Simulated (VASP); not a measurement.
# Si62P (a cell with a defect) in VASP: a series of runs, part 3 of 3

VASP 6.6.1. The steps go on from the part before.

### Step 5. Single point, PBE+D3(BJ)

Input file INCAR:

```
SYSTEM = Si62P
PREC = Accurate
ENCUT = 520
EDIFF = 1E-6
ISMEAR = -1
SIGMA = 0.05
LREAL = Auto
LASPH = .TRUE.
NELM = 100
ALGO = Normal
ISIF = 2
LWAVE = .FALSE.
LCHARG = .FALSE.
GGA = PE
IVDW = 12
NBANDS = 164
NELECT = 254.0
```

Input file KPOINTS:

```
regular mesh
0
G
  1 1 1
  0 0 0
```

Input file POSCAR:

```
Si62P
1.0
   10.8600000000      0.0000000000      0.0000000000
    0.0000000000     10.8600000000      0.0000000000
    0.0000000000      0.0000000000     10.8600000000
Si P
62 1
Direct
    0.5026751381     -0.0001268877     -0.0005273481
    0.6271941989      0.1236012891      0.1262764273
    0.7508854512      0.2481895028     -0.0005375691
    0.8765519337      0.3739080110      0.1250915285
    0.7516657459     -0.0006925414      0.2516075506
    0.8742301105      0.1258773481      0.3775176796
    0.0028814917     -0.0007112339      0.0000036832
    0.1291020258      0.1258135359      0.1222721915
    0.2568743094      0.2499692449     -0.0067139963
    0.3761139042      0.3746782689      0.1235283610
    0.5007497238      0.4944932781     -0.0063156538
    0.6251912523      0.6218424494      0.1224437385
    0.7517800184      0.7478223757      0.0000001842
    0.8769465930      0.8739525783      0.1254533149
    0.2524229282      0.0021486188      0.2500271639
    0.3765679558      0.1290486188      0.3771087477
    0.5008978821      0.2499837937      0.2485144567
    0.6218814917      0.3742929098      0.3771391344
    0.7488262431      0.4983895028      0.2500441068
    0.8738741252      0.6257013812      0.3736040516
    0.5007093923      0.0055998158      0.5047509208
    0.6201715470      0.1301887661      0.6399026703
    0.7450395948      0.2500077348      0.5049636280
    0.8748627993      0.3745902394      0.6248072744
    0.7508265193     -0.0000355433      0.7512026703
    0.8776238490      0.1237712707      0.8756104972
    0.0015484346      0.4982724678     -0.0028128913
    0.1251823204      0.6256872928      0.1221097606
    0.2524969613      0.7493895948     -0.0027766114
    0.3769141805      0.8742611418      0.1251139042
    0.0013734807      0.2493308471      0.2496286372
    0.1245893186      0.3774255064      0.3730354512
    0.2497866483      0.5010921731      0.2468001842
    0.3735974217      0.6263064457      0.3729234807
    0.5016804788      0.7495709024      0.2496439227
    0.6251411602      0.8767307551      0.3774475138
    0.0015875691      0.0021137201      0.5010857274
    0.1288623389      0.1290396869      0.6250704420
    0.2521161142      0.2589406998      0.5004702578
    0.4920507366      0.4988560773      0.5004674954
    0.6219418969      0.6221993554      0.6249467772
    0.7489135359      0.7493281768      0.5009553407
    0.8765627072      0.8743627993      0.6255243094
    0.2568151934      0.0060357274      0.7493841621
    0.3926172192      0.1310246777      0.8682816759
    0.6199274401      0.3591919890      0.8689873849
    0.7448928177      0.4943033149      0.7493385820
    0.8741750460      0.6217880295      0.8733839779
    0.0011798343      0.7497727440      0.2495564457
    0.1252219153      0.8771339779      0.3736686004
   -0.0017603131      0.5009474217      0.4983237569
    0.1245941068      0.6262677716      0.6218056169
    0.2499186004      0.7525076427      0.4982406077
    0.3761837937      0.8758154696      0.6247066298
    0.0001447514      0.2500004604      0.7493534070
    0.1288193370      0.3742468692      0.8703319521
    0.2520638122      0.4989188766      0.7404763352
    0.3765875691      0.6222254144      0.8703411602
    0.5009389503      0.7507639963      0.7493467772
    0.6272025783      0.8730593002      0.8757242173
    0.0013656538      0.7497138122      0.7499441989
    0.1291236648      0.8769627072      0.8734761510
    0.3784734807      0.3724688766      0.6269275322
```

Command:

```sh
$ cat potpaw_PBE.64/Si/POTCAR potpaw_PBE.64/P/POTCAR > POTCAR
$ mpirun -np 1 vasp_gam > vasp.out
```

Run time: 8.7 min. Hardware: 1 thread of Intel Xeon Platinum 8259CL at 2.50GHz (Skylake/Cascade Lake), shared host; peak memory 1 GiB.

It converged, with:

| Item | Value |
| --- | --- |
| Free energy | -346.5426 eV |
| Largest force | 0.026 eV/Å |
| Dispersion energy per atom | -0.315 eV |

Forces in eV/Å, atoms in the order of the input:
```
Si  -0.016  0.010 -0.015
Si   0.008 -0.005 -0.003
Si  -0.011  0.021 -0.005
Si   0.006 -0.015 -0.002
Si  -0.004  0.007 -0.005
Si   0.007  0.000  0.005
Si   0.005  0.005 -0.010
Si   0.005 -0.001  0.013
Si  -0.009  0.002  0.000
Si   0.008 -0.004 -0.002
Si  -0.005  0.006  0.002
Si  -0.003  0.000  0.016
Si  -0.008 -0.002 -0.007
Si  -0.001 -0.002  0.003
Si   0.002  0.002 -0.010
Si   0.001 -0.007 -0.002
Si  -0.004  0.004  0.005
Si   0.006 -0.002  0.002
Si   0.000  0.007 -0.003
Si  -0.007 -0.003  0.004
Si   0.003 -0.002 -0.007
Si   0.007 -0.003  0.004
Si   0.000 -0.005 -0.006
Si   0.006  0.004  0.000
Si  -0.002 -0.004 -0.014
Si   0.003 -0.004  0.005
Si  -0.004  0.004 -0.001
Si  -0.001 -0.003  0.003
Si   0.000  0.003 -0.006
Si   0.011  0.004  0.004
Si  -0.005  0.013 -0.007
Si  -0.007 -0.008 -0.003
Si  -0.008  0.011  0.002
Si   0.002  0.004  0.001
Si  -0.011  0.008 -0.006
Si  -0.003 -0.011  0.004
Si   0.000  0.000 -0.006
Si  -0.003 -0.005  0.002
Si   0.007  0.000  0.009
Si  -0.007 -0.011  0.006
Si   0.001 -0.001  0.007
Si   0.000  0.005 -0.004
Si   0.000 -0.001  0.010
Si  -0.004 -0.001 -0.006
Si   0.014 -0.015  0.016
Si   0.019 -0.015  0.011
Si   0.000  0.005  0.005
Si   0.010 -0.001  0.001
Si   0.003  0.001 -0.002
Si  -0.002  0.001  0.006
Si   0.001  0.006 -0.004
Si  -0.006  0.006  0.011
Si  -0.009 -0.003 -0.010
Si   0.003  0.003  0.004
Si  -0.001 -0.002 -0.003
Si   0.000  0.000  0.003
Si   0.006 -0.011 -0.005
Si   0.002  0.003  0.004
Si  -0.001 -0.001 -0.003
Si   0.005  0.004  0.007
Si  -0.004 -0.001 -0.013
Si   0.000 -0.010  0.004
P   -0.005  0.011 -0.007
```

Levels at points of the mesh, in eV from the Fermi level:
```tsv
k point	band 123	band 124	band 125	band 126	band 127	band 128	band 129	band 130
(0.00, 0.00, 0.00)	-1.25	-0.85	-0.85	-0.45	0.02	0.03	0.13	0.13
```

Caveat: the k points lie up to 0.58 Å⁻¹ apart; the cell carries a net charge on a neutralising background, which shifts energy and pressure; the cell is charged against a uniform background, so pressure and absolute levels hang on convention.
